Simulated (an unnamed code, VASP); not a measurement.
# InP: VASP beside the unnamed code

INCAR

```
PREC = Accurate ; ENCUT = 520
EDIFF = 1E-6 ; ISMEAR = 0
SIGMA = 0.15 ; LREAL = F
LASPH = T ; NELM = 100
ALGO = Normal ; ISIF = 2
LWAVE = F ; LCHARG = F
GGA = PE ; NBANDS = 16
```

File KPOINTS:

```
Automatic mesh
0
Gamma
  18 18 18
```

File POSCAR:

```
InP
1.0
    0.0000000000      2.8625452644      2.7333172811
    2.7146186983      0.0000000000      2.7333172811
    2.7146186983      2.8625452644      0.0000000000
In P
1 1
Direct
    0.0000000000      0.0000000000      0.0000000000
    0.5000000000      0.5000000000      0.5000000000
```

Input for the unnamed code:

```yaml
crystal:
  lattice:
    - [0.0, 2.8625452644, 2.7333172811]
    - [2.7146186983, 0.0, 2.7333172811]
    - [2.7146186983, 2.8625452644, 0.0]
  atoms:
    - { symbol: In, position: [0.0, 0.0, 0.0] }
    - { symbol: P, position: [0.5, 0.5, 0.5] }
basis:
  ecutwfc: 420
kpoints:
  mp_grid: { grid: [18, 18, 18] }
hamiltonian:
  xc: pbe
scf:
  occupations: { method: gaussian, width: 0.15 }
output:
  forces: true
  stress: true
  eigenvalues: true
```

Change from the starting cell: strain +e along x and -e along y -0.0267, strain +e along z and -e/2 along x and y -0.0133.

Alike in both runs: task single point; functional PBE; k mesh 18 × 18 × 18; occupations gaussian, width 0.15 eV; no spin polarisation.

```csv
,VASP,unnamed code
version,VASP 6.6.1,unnamed code
potentials or method,"VASP PAW PBE potentials, release 64 (In_d, P)","scalar-relativistic, plane waves, PAW"
plane-wave cutoff (eV),520,420
valence electrons in the cell,18,18
```

The unnamed code gave:

| Quantity | Value |
| --- | --- |
| gap on the k mesh at the Fermi level (eV) | none |
| pressure (GPa) | 0.4 |
| traceless stress, the component that is largest in VASP (GPa) | -3.17 |

Problem. What did VASP give for the same quantities?

Solution. gap on the k mesh at the Fermi level (eV): none; pressure (GPa): 0.4; traceless stress, the component that is largest in VASP (GPa): -3.16.

A gap of «none» marks a metal or a gap that the smearing closes. With one functional, cell and mesh, what is left measures potentials, basis and numerics.

Time and hardware:

- unnamed code: 14 s of wall time on 1 thread of an Intel Xeon 6975P-C (Granite Rapids), started by `dft run input.yaml --threads 1 --pin off --max-ram 2048MiB --backend cpu --events-out ev --progress --plain --runs-dir out`.

Each run was timed once on a shared host, so it is rough. A time includes anything else that the run computed. The unnamed code was a development build.
